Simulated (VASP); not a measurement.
**SiSe2: relaxation of shape and atoms at fixed volume with r2SCAN**

The system is SiSe2.

```xyz
6
Lattice="-4.8655 3.2067 2.9427 4.8655 -3.2067 2.9427 4.8655 3.2067 -2.9427" Properties=species:S:1:pos:R:3 pbc="T T T"
Si    0.0000    0.0000    1.4713
Si    0.0000    0.0000    4.4140
Se    8.5345    1.2753    0.0000
Se   -3.6690    1.9314    2.9427
Se    1.1965    1.2753    2.9427
Se    3.6690    1.9314    0.0000
```

```yaml
Program: VASP 6.6.1
Task: relaxation of shape and atoms at fixed volume
Functional: r2SCAN
Potentials_or_basis: VASP PAW PBE potentials, release 64 (Si, Se)
Cutoff: 550 eV
k_mesh: 6 × 6 × 6
Occupations: gaussian, width 0.05 eV
Spin: no spin polarisation
Dipole_correction: no
Further_INCAR_settings: ALGO = Normal; EDIFF = 1e-07; IBRION = 2; EDIFFG = -0.01; NSW = 60; ISIF = 4
```

* Energy gained by relaxing: 0.0 meV/atom
* Ionic steps: 2
* Pressure after relaxing: 0.0 GPa
* Band gap on the k mesh: 2.30 eV (least direct gap 2.37 eV)

Forces in eV/Å, atoms in the order of the input:
```
Si   0.000  0.000  0.000
Si   0.000  0.000  0.000
Se   0.002 -0.002  0.000
Se  -0.002  0.002  0.000
Se  -0.002 -0.002  0.000
Se   0.002  0.002  0.000
```

Step by step:
```csv
step,energy change (eV),largest force (eV/Å),pressure (GPa),volume (Å³)
1,0.0000,0.0228,-0.06,183.65
2,-0.0001,0.0025,0.00,183.65
```

Final structure:
```xyz
6
Lattice="-4.8677 3.2052 2.9428 4.8677 -3.2052 2.9428 4.8677 3.2052 -2.9428" Properties=species:S:1:pos:R:3 pbc="T T T"
Si    0.0000    0.0000    1.4714
Si    0.0000    0.0000    4.4141
Se    3.6714   -1.9313    2.9428
Se    1.1963    5.1365    0.0000
Se    1.1963    1.2739    2.9428
Se    3.6714    1.9313    0.0000
```

Levels at points of the mesh, in eV from the valence-band top:
```tsv
k point	band 13	band 14	band 15	band 16	band 17	band 18	band 19	band 20
(0.00, 0.00, 0.00)	-1.48	-0.78	-0.56	-0.47	3.48	3.51	3.69	5.56
(0.50, 0.00, 0.00)	-0.83	-0.83	-0.71	-0.71	2.90	2.90	4.43	4.43
(0.00, 0.50, 0.00)	-1.16	-1.16	-0.61	-0.61	3.00	3.00	4.67	4.67
(0.50, 0.50, 0.00)	-1.78	-1.37	-0.87	-0.06	3.33	4.41	4.49	4.73
(0.50, 0.50, 0.50)	-1.98	-1.95	-1.44	-0.06	2.30	3.90	4.28	5.02
```

It took 32 min on 1 thread of Intel(R) Xeon(R) 6975P-C (Granite Rapids), with other jobs on the host, peak memory 0.5 GiB.

Caveat: the PAW data sets were made with another functional, which shifts forces and pressure a little. A k mesh can miss the band edges.
